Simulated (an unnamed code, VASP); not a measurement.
# One calculation of Mg2Sn, two programs

```
CELL_PARAMETERS angstrom
0.00000 3.33222 3.33222
3.33222 0.00000 3.33222
3.33222 3.33222 0.00000
ATOMIC_POSITIONS crystal
Mg 0.25000 0.25000 0.25000
Mg 0.75000 0.75000 0.75000
Sn 0.00000 0.00000 0.00000
```

Alike in both runs: functional LDA; k mesh 12 × 12 × 12; occupations gaussian, width 0.1 eV; no spin polarisation.

The unnamed code relaxed the structure, and its values are those at the end. VASP's run is a single point on that final structure, the one shown.

|  | VASP | unnamed code |
| --- | --- | --- |
| version | VASP 6.6.1 | unnamed code |
| potentials or method | VASP PAW LDA potentials, release 64 (Mg, Sn_d) | scalar-relativistic, plane waves, PAW |
| plane-wave cutoff (eV) | 600 | 420 |
| valence electrons in the cell | 18 | 34 |

The unnamed code gave:

* gap on the k mesh at the Fermi level (eV): none
* pressure (GPa): 0.0

Problem. Estimate VASP's values.

Solution. gap on the k mesh at the Fermi level (eV): none; pressure (GPa): -0.3.

The unnamed code warns that its potentials were made for another functional, while VASP's fit it. LDA's correlation is that of Perdew and Zunger in VASP and of Perdew and Wang (1992) in the unnamed code. A gap of «none» marks a metal or a gap that the smearing closes. VASP's potentials hold 18 valence electrons a cell and the unnamed code's 34, so a difference there can come from the potentials and not from the codes.

Cost of the runs:

|  | unnamed code | VASP |
| --- | --- | --- |
| wall time | 18 s | not given |
| run on | 2 threads | 1 core |
| processor | Intel Xeon Platinum 8259CL (Skylake/Cascade Lake) | Intel Xeon 8259CL |
| launch command | `dft run input.yaml --threads 2 --pin off --max-ram 5120MiB --backend cpu --events-out ev --progress --plain --runs-dir out` | `mpirun -np 1 vasp_std > vasp.out` |

Each run was timed once on a shared host, so it is rough. The unnamed code's time covers its whole relaxation, of 4 steps. The unnamed code was a development build.
